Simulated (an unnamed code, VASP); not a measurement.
Two plane-wave programs on NaMnSb2Cl6

```
Cl Sb Na Mn
1.0
     0.00000    5.15144    5.15144
     5.15144    0.00000    5.15144
     5.15144    5.15144    0.00000
Cl Sb Na Mn
6 2 1 1
Direct
  0.75000 0.25000 0.25000
  0.25000 0.75000 0.25000
  0.25000 0.75000 0.75000
  0.75000 0.25000 0.75000
  0.25000 0.25000 0.75000
  0.75000 0.75000 0.25000
  0.25000 0.25000 0.25000
  0.75000 0.75000 0.75000
  0.50000 0.50000 0.50000
  0.00000 0.00000 0.00000
```

Alike in both runs: task single point; functional PBE; k mesh 6 × 6 × 6; no spin polarisation.

|  | VASP | unnamed code |
| --- | --- | --- |
| version | VASP 6.6.1 | unnamed code |
| potentials or method | VASP PAW PBE potentials, release 64 (Cl, Sb, Na_pv, Mn_pv) | PAW plane waves |
| plane-wave cutoff (eV) | 500 | 420 |
| occupations | fermi-dirac, width 0.1 eV | fermi-dirac |
| valence electrons in the cell | 72 | 96 |

```csv
,VASP,unnamed code,unnamed code less VASP
pressure (GPa),-5.4,-5.4,+0.04
```

VASP's potentials hold 72 valence electrons a cell and the unnamed code's 96, so a difference there can come from the potentials and not from the codes.

Neither program's run includes spin-orbit coupling.
